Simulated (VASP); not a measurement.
# Pt (Fm-3m) in VASP: notebook

Pt is run at these levels: PBE; tasks: single point, relaxation of cell and atoms.

Everything below comes from runs of VASP 6.6.1. Logs are shortened: lines on timing, memory, paths and dates and some standing lists are left out, and cuts for length are marked.

## 1. The cell of the first run

The structure is cubic, space group Fm-3m (No. 225). The conventional cell has a = 3.967 Å, b = 3.967 Å, c = 3.967 Å, α = 90.00°, β = 90.00°, γ = 90.00°. Within 3.7 Å of Pt (site symmetry m-3m) lie 12 Pt at 2.81 Å.

## 2. Single point, PBE

Contents of INCAR:

```
  ALGO = Normal
  EDIFF = 1E-6
  ENCUT = 500
  GGA = PE
  GGA_COMPAT = F
  ISIF = 2
  ISMEAR = 0
  LASPH = T
  LCHARG = F
  LREAL = F
  LWAVE = F
  NBANDS = 11
  NELM = 120
  PREC = Accurate
  SIGMA = 0.1
```

Contents of KPOINTS:

```
k-points
0
Gamma
  8 8 8
```

Contents of POSCAR:

```
Pt
1.0
    0.0000000000      1.9834730183      1.9834730183
    1.9834730183      0.0000000000      1.9834730183
    1.9834730183      1.9834730183      0.0000000000
Pt
1
Direct
    0.0000000000      0.0000000000      0.0000000000
```

Potentials or basis: VASP PAW PBE potentials, release 64 (Pt).

Started as:

```bash
cat potpaw_PBE.64/Pt/POTCAR > POTCAR
mpirun -np 1 vasp_std > vasp.out
```

OUTCAR:

```text
EDIFF = 1E-6
   ENCUT = 500
   GGA = PE
   ISIF = 2
   ISMEAR = 0
   LASPH = T
   LREAL = F
   NELM = 120
   PREC = Accurate

 ion  position               nearest neighbor table
   1  0.000  0.000  0.000-

  LATTYP: Found a face centered cubic cell.
 ALAT       =     3.9669460366

  Lattice vectors:

 A1 = (   0.0000000000,   1.9834730183,   1.9834730183)
 A2 = (   1.9834730183,   0.0000000000,   1.9834730183)
 A3 = (   1.9834730183,   1.9834730183,   0.0000000000)

Analysis of symmetry for initial positions (statically):
=====================================================================
 Subroutine PRICEL returns:
 Original cell was already a primitive cell.

 Routine SETGRP: Setting up the symmetry group for a
 face centered cubic supercell.

 Subroutine GETGRP returns: Found 48 space group operations
 (whereof 48 operations were pure point group operations)
 out of a pool of 48 trial point group operations.

The static configuration has the point symmetry O_h .

Analysis of symmetry for dynamics (positions and initial velocities):
=====================================================================
 Subroutine PRICEL returns:
 Original cell was already a primitive cell.

 Routine SETGRP: Setting up the symmetry group for a
 face centered cubic supercell.

 Subroutine GETGRP returns: Found 48 space group operations
 (whereof 48 operations were pure point group operations)
 out of a pool of 48 trial point group operations.

The dynamic configuration has the point symmetry O_h .

 Subroutine INISYM returns: Found 48 space group operations
 (whereof 48 operations are pure point group operations),
 and found     1 'primitive' translations

----------------------------------------------------------------------------------------

                                     Primitive cell

  volume of cell :      15.6066

  direct lattice vectors                    reciprocal lattice vectors
     0.000000000  1.983473018  1.983473018    -0.252083086  0.252083086  0.252083086
     1.983473018  0.000000000  1.983473018     0.252083086 -0.252083086  0.252083086
     1.983473018  1.983473018  0.000000000     0.252083086  0.252083086 -0.252083086

  length of vectors
     2.805054443  2.805054443  2.805054443     0.436620713  0.436620713  0.436620713

  position of ions in fractional coordinates (direct lattice)
     0.000000000  0.000000000  0.000000000

  ion indices of the primitive-cell ions
   primitive index   ion index
                 1           1

----------------------------------------------------------------------------------------

 KPOINTS: k-points

Automatic generation of k-mesh.
 Grid dimensions read from file:
 generate k-points for:    8    8    8

 Generating k-lattice:

  Cartesian coordinates                     Fractional coordinates (reciprocal lattice)
    -0.031510386  0.031510386  0.031510386     0.125000000  0.000000000  0.000000000
     0.031510386 -0.031510386  0.031510386     0.000000000  0.125000000  0.000000000
     0.031510386  0.031510386 -0.031510386     0.000000000  0.000000000  0.125000000

  Length of vectors
     0.054577589  0.054577589  0.054577589

  Shift w.r.t. Gamma in fractional coordinates (k-lattice)
     0.000000000  0.000000000  0.000000000

 Subroutine IBZKPT returns following result:
 ===========================================

 Found     29 irreducible k-points:

 Following reciprocal coordinates:
            Coordinates               Weight
  0.000000  0.000000  0.000000      1.000000
  0.125000  0.000000  0.000000      8.000000
  0.250000  0.000000  0.000000      8.000000
  0.375000  0.000000  0.000000      8.000000
  0.500000  0.000000  0.000000      4.000000
  0.125000  0.125000  0.000000      6.000000
[... 16 lines left out ...]
  0.500000  0.250000  0.125000     48.000000
 -0.375000  0.250000  0.125000     24.000000
 [... further k-points ...]
   k-points           NKPTS =     29   k-points in BZ     NKDIM =     29   number of bands    NBANDS=     11
   number of dos      NEDOS =    301   number of ions     NIONS =      1
   total plane-waves  NPLWV =   8000
   dimension x,y,z NGX =    20 NGY =   20 NGZ =   20
   dimension x,y,z NGXF=    40 NGYF=   40 NGZF=   40
   ions per type =               1
   NGX,Y,Z   is equivalent  to a cutoff of  11.85, 11.85, 11.85 a.u.
   NGXF,Y,Z  is equivalent  to a cutoff of  23.71, 23.71, 23.71 a.u.
 SYSTEM =  unknown system
   PREC   = accura    normal or accurate (medium, high low for compatibility)
   ISTART =      0    job   : 0-new  1-cont  2-samecut
   ICHARG =      2    charge: 1-file 2-atom 10-const
   ISPIN  =      1    spin polarized calculation?
   LNONCOLLINEAR =      F non collinear calculations
   LSORBIT =      F    spin-orbit coupling
   LASPH  =      T    aspherical Exc in radial PAW
   ENCUT  =  500.0 eV  36.75 Ry    6.06 a.u.   5.11  5.11  5.11*2*pi/ulx,y,z
   NELM   =    120;   NELMIN=  2; NELMDL= -5     # of ELM steps
   EDIFF  = 0.1E-05   stopping-criterion for ELM
   LREAL  =      F    real-space projection
   EDIFFG = 0.1E-04   stopping-criterion for IOM
   NSW    =      0    number of steps for IOM
   IBRION =     -1    ionic relax: 0-MD 1-quasi-New 2-CG
   NFREE  =      0    steps in history (QN), initial steepest desc. (CG)
   ISIF   =      2    stress and relaxation
   ISYM   =      2    0-nonsym 1-usesym 2-fastsym
   POTIM  = 0.5000    time-step for ionic-motion
   TEBEG  =    0.0;   TEEND  =   0.0 temperature during run
   PSTRESS=    0.0 pullay stress
   NELECT =      10.0000    total number of electrons
   NUPDOWN=      -1.0000    fix difference up-down
   EMIN   =  10.00;   EMAX   =-10.00  energy-range for DOS
   EFERMI =   0.00;   METHOD = LEGACY
   ISMEAR =     0;   SIGMA  =   0.10  broadening in eV -4-tet -1-fermi 0-gaus
   EFERMI_NEDOS =   21; number of points for ismear=-14 and -15
   IALGO  =     38    algorithm
   IMIX   =      4    mixing-type and parameters
     AMIX     =   0.40;   BMIX     =  1.00
     AMIX_MAG =   1.60;   BMIX_MAG =  1.00
  volume/ion in A,a.u.               =      15.61       105.32
  Fermi-wavevector in a.u.,A,eV,Ry     =   1.411362  2.667088 27.102040  1.991944
  Thomas-Fermi vector in A             =   2.533221
   LORBIT       =      0    0 simple, 1 ext, 2 COOP (PROOUT), +10 PAW based schemes
   GGA     = PE    functional components
   LHFCALC =     F    Hartree Fock is set to
   AEXX    =    0.0000 exact exchange contribution
   IVDW    =     0    specifies the selected vdW correction
   LEPSILON=     F    determine dielectric tensor
   LRPA    =     F    only Hartree local field effects (RPA)
 non-spin polarized calculation
 Gauss-broadening in eV      SIGMA  =   0.10
  energy-cutoff  :      500.00
  volume of cell :       15.61
 maximum number of plane-waves:       415
   NGX = 11   NGY = 11   NGZ = 11

 number of electron      10.0000002 magnetization

 Free energy of the ion-electron system (eV)
  ---------------------------------------------------
  ext. energy  EPLUGINS =         0.00000000
  ---------------------------------------------------
  free energy    TOTEN  =        -6.08655511 eV

  energy without entropy =       -6.07703124  energy(sigma->0) =       -6.08179317

 E-fermi :  10.5444     XC(G=0): -13.2930

 val. band max:       10.4135376358   @ k =  -0.3750   0.3750   0.0000
 cond. band min:      10.5524559442   @ k =  -0.2500   0.1250   0.0000
 fundamental gap:      0.1389183084
 Fermi energy:        10.5443913358

 k-point     1 :       0.0000    0.0000    0.0000
  band No.  band energies     occupation
      1       0.7815      2.00000
      2       7.0046      2.00000
      3       7.0046      2.00000
      4       7.0046      2.00000
      5       9.0346      2.00000
      6       9.0346      2.00000
      7      25.3525      0.00000
      8      30.1226      0.00000
      9      30.1226      0.00000
     10      30.1226      0.00000
     11      35.3518      0.00000

 k-point     2 :       0.1250    0.0000    0.0000
  band No.  band energies     occupation
      1       1.3726      2.00000
      2       6.7786      2.00000
      3       7.2126      2.00000
      4       7.2126      2.00000
      5       8.9423      2.00000
      6       8.9423      2.00000
      7      26.1818      0.00000
      8      27.6654      0.00000
      9      31.0043      0.00000
     10      31.0043      0.00000
     11      36.3943      0.00000

 k-point     3 :       0.2500    0.0000    0.0000
  band No.  band energies     occupation
      1       2.7727      2.00000
      2       6.6830      2.00000
      3       7.3594      2.00000
      4       7.3594      2.00000
      5       9.2082      2.00000
      6       9.2082      2.00000
      7      23.7203      0.00000
      8      26.9378      0.00000
      9      32.8734      0.00000
     10      32.8734      0.00000
     11      33.8521      0.00000

 k-point     4 :       0.3750    0.0000    0.0000
  band No.  band energies     occupation
      1       3.5740      2.00000
      2       7.0962      2.00000
      3       7.0962      2.00000
      4       8.2850      2.00000
      5      10.1096      2.00000
      6      10.1096      2.00000
      7      19.1340      0.00000
      8      25.5614      0.00000
      9      30.6976      0.00000
     10      30.6976      0.00000
     11      36.6828      0.00000
[... 239 lines left out ...]
 k-point    22 :       0.3750    0.2500    0.1250
  band No.  band energies     occupation
      1       4.0170      2.00000
      2       5.7625      2.00000
      3       6.9983      2.00000
      4       8.5771      2.00000
      5       8.6605      2.00000
      6      10.5996      0.43482
      7      23.8897      0.00000
      8      26.0047      0.00000
      9      28.3730      0.00000
     10      30.6970      0.00000
     11      34.3312      0.00000

 k-point    23 :       0.5000    0.2500    0.1250
  band No.  band energies     occupation
      1       4.8311      2.00000
      2       6.2411      2.00000
      3       6.5061      2.00000
      4       8.3016      2.00000
      5       9.8861      2.00000
      6      12.4422      0.00000
      7      19.6541      0.00000
      8      24.7048      0.00000
      9      26.6446      0.00000
     10      30.8067      0.00000
     11      34.6319      0.00000

 k-point    24 :      -0.3750    0.2500    0.1250
  band No.  band energies     occupation
      1       4.8577      2.00000
      2       6.0464      2.00000
      3       7.3426      2.00000
      4       8.0515      2.00000
      5      10.3966      1.96344
      6      14.9395      0.00000
      7      15.9082      0.00000
      8      25.0107      0.00000
      9      25.5010      0.00000
     10      29.5873      0.00000
     11      36.4308      0.00000

 [... further k-points ...]

------------------------ aborting loop because EDIFF is reached ----------------------------------------

  FORCE on cell =-STRESS in cart. coord.  units (eV):
  Direction    XX          YY          ZZ          XY          YZ          ZX
  --------------------------------------------------------------------------------------
  -------------------------------------------------------------------------------------
  Total       -0.0540120     -0.0540120     -0.0540120      0.0000000      0.0000000      0.0000000
  in kB       -5.5448756     -5.5448756     -5.5448756      0.0000000      0.0000000      0.0000000
  external PRESSURE =      -5.5448756 kB  Pullay stress =       0.0000000 kB

 VOLUME and BASIS-vectors are now :
 -----------------------------------------------------------------------------
  energy-cutoff  :      500.00
  volume of cell :       15.61
      direct lattice vectors                 reciprocal lattice vectors
     0.000000000  1.983473018  1.983473018    -0.252083086  0.252083086  0.252083086
     1.983473018  0.000000000  1.983473018     0.252083086 -0.252083086  0.252083086
     1.983473018  1.983473018  0.000000000     0.252083086  0.252083086 -0.252083086

 POSITION                                       TOTAL-FORCE (eV/Angst)
 -----------------------------------------------------------------------------------
      0.00000      0.00000      0.00000         0.000000      0.000000      0.000000
 -----------------------------------------------------------------------------------
    total drift:                                0.000000      0.000000      0.000000

  FREE ENERGIE OF THE ION-ELECTRON SYSTEM (eV)
  ---------------------------------------------------
  free  energy   TOTEN  =        -6.0865551067 eV

  energy  without entropy=       -6.0770312379  energy(sigma->0) =       -6.08179317
```

It took 4.4 s on 1 thread of Intel Xeon 8481C, shared host; peak memory 0.12 GiB.

What came out:

| Item | Value |
| --- | --- |
| Free energy | -6.0866 eV |
| Pressure | -0.6 GPa |
| Band gap on the k mesh | zero (bands 5 and 6 overlap by 2.10 eV) |

Levels at points of the mesh, in eV from the Fermi level:
| k point | band 2 | band 3 | band 4 | band 5 | band 6 | band 7 | band 8 | band 9 |
| --- | --- | --- | --- | --- | --- | --- | --- | --- |
| (0.00, 0.00, 0.00) | -3.54 | -3.54 | -3.54 | -1.51 | -1.51 | 14.81 | 19.58 | 19.58 |
| (0.50, 0.00, 0.00) | -3.60 | -3.60 | -0.26 | 0.07 | 0.07 | 5.63 | 14.37 | 18.81 |
| (0.50, 0.50, 0.00) | -6.22 | 0.03 | 0.49 | 0.49 | 1.92 | 8.57 | 11.36 | 11.36 |

Caveat: spin-orbit coupling is left out, which moves the levels of the heavy elements.

## 3. Single point, PBE

This run uses another cell than the first one, of 15.64 Å³/atom.

Contents of INCAR:

```
SYSTEM = Pt
ALGO = Normal
EDIFF = 1E-6
ENCUT = 500
GGA = PE
GGA_COMPAT = .FALSE.
ISIF = 2
ISMEAR = 0
LASPH = .TRUE.
LCHARG = .FALSE.
LREAL = .FALSE.
LWAVE = .FALSE.
NBANDS = 11
NELM = 120
PREC = Accurate
SIGMA = 0.1
```

Contents of KPOINTS:

```
k-points
0
G
  18 18 18
  0 0 0
```

Contents of POSCAR:

```
Pt
1.0
    0.0000000000      1.9848942399      1.9848942399
    1.9848942399      0.0000000000      1.9848942399
    1.9848942399      1.9848942399      0.0000000000
Pt
1
Direct
    0.0000000000      0.0000000000      0.0000000000
```

Potentials or basis: VASP PAW PBE potentials, release 64 (Pt).

Started as:

```bash
cat potpaw_PBE.64/Pt/POTCAR > POTCAR
mpirun -np 1 vasp_std > vasp.out
```

Wall time 20 s (1 thread of Intel Xeon 8481C, shared host); peak memory 0.15 GiB.

Results (log left out):

```
Free energy            : -6.1000 eV
Pressure               : -0.4 GPa
Band gap on the k mesh : zero (bands 5 and 6 overlap by 2.09 eV)
```

Levels at points of the mesh, in eV from the Fermi level:
| k point | band 1 | band 2 | band 3 | band 4 | band 5 | band 6 | band 7 | band 8 | band 9 | band 10 |
| --- | --- | --- | --- | --- | --- | --- | --- | --- | --- | --- |
| (0.00, 0.00, 0.00) | -9.81 | -3.57 | -3.57 | -3.57 | -1.54 | -1.54 | 14.74 | 19.50 | 19.50 | 19.50 |
| (0.50, 0.00, 0.00) | -6.95 | -3.63 | -3.63 | -0.32 | 0.03 | 0.03 | 5.57 | 14.29 | 18.73 | 18.73 |
| (0.50, 0.50, 0.00) | -6.68 | -6.25 | -0.01 | 0.45 | 0.45 | 1.85 | 8.49 | 11.28 | 11.28 | 19.70 |

Caveat: spin-orbit coupling is left out, which moves the levels of the heavy elements.

## 4. Relaxation of cell and atoms, PBE

Contents of INCAR:

```
SYSTEM = Pt
PREC = Accurate
ENCUT = 500
EDIFF = 1E-7
ISMEAR = 0
SIGMA = 0.1
LREAL = .FALSE.
LASPH = .TRUE.
NELM = 120
ALGO = Normal
ISIF = 3
LWAVE = .FALSE.
LCHARG = .FALSE.
GGA = PE
IBRION = 2
NSW = 100
EDIFFG = -0.002
GGA_COMPAT = .FALSE.
NELMIN = 4
```

Contents of KPOINTS:

```
regular mesh
0
G
  18 18 18
  0 0 0
```

Contents of POSCAR:

```
Pt
1.0
    0.0000000000      1.9834730183      1.9834730183
    1.9834730183      0.0000000000      1.9834730183
    1.9834730183      1.9834730183      0.0000000000
Pt
1
Direct
    0.0000000000      0.0000000000      0.0000000000
```

Started as:

```bash
cat potpaw_PBE.64/Pt/POTCAR > POTCAR
mpirun -np 1 vasp_std > vasp.out
```

It took 59 s on 1 thread of Intel Xeon 8481C, shared host; peak memory 0.15 GiB.

The run converged. Its results:

```yaml
Free_energy: -6.1000 eV
Relaxed_volume: 15.61 Å³/atom
Relaxed_cell: a = 2.805 Å, b = 2.805 Å, c = 2.805 Å, α = 60.00°, β = 60.00°, γ = 60.00°
Space_group_after_relaxing_to_0.1_Å: Fm-3m (No. 225)
Energy_gained_by_relaxing: 0.0 meV/atom
Ionic_steps: 3
Pressure_after_relaxing: 0.0 GPa
Band_gap_on_the_k_mesh: zero (bands 5 and 6 overlap by 2.10 eV)
```

Final structure:
```yaml
crystal:
  lattice:
    - [0.00000, 1.98374, 1.98374]
    - [1.98374, 0.00000, 1.98374]
    - [1.98374, 1.98374, 0.00000]
  atoms:
    - { symbol: Pt, position: [0.00000, 0.00000, 0.00000] }
```

Levels at points of the mesh, in eV from the Fermi level:
```
           k point  band 1  band 2  band 3  band 4  band 5  band 6  band 7  band 8  band 9
(0.00, 0.00, 0.00)   -9.83   -3.58   -3.58   -3.58   -1.55   -1.55   14.73   19.50   19.50
(0.50, 0.00, 0.00)   -6.97   -3.64   -3.64   -0.33    0.03    0.03    5.58   14.29   18.74
(0.50, 0.50, 0.00)   -6.70   -6.26    0.00    0.45    0.45    1.85    8.51   11.28   11.28
```

Caveat: spin-orbit coupling is left out, which moves the levels of the heavy elements.

## 5. Overview

| task | cell | k mesh | gap on the mesh (eV) | pressure (GPa) |
| --- | --- | --- | --- | --- |
| single point | a = 2.805 Å, angles 60.0°, 1 atom | 8 × 8 × 8 | none | -0.6 |
| single point | a = 2.807 Å, angles 60.0°, 1 atom | 18 × 18 × 18 | none | -0.4 |
| relaxation of cell and atoms | relaxed from a = 2.805 Å, angles 60.0°, 1 atom | 18 × 18 × 18 | none | 0.0 |

Alike in all rows: level PBE; potentials or basis VASP PAW PBE potentials, release 64 (Pt); no spin polarisation; cutoff (eV) 500; smearing gaussian 0.1 eV.

Caveats: spin-orbit coupling is left out, which moves the levels of the heavy elements.

Total energies depend on the potentials used, so only differences within one code and one set of settings carry meaning.

The gap in the log of VASP goes by the Fermi energy; the results here count the filled bands.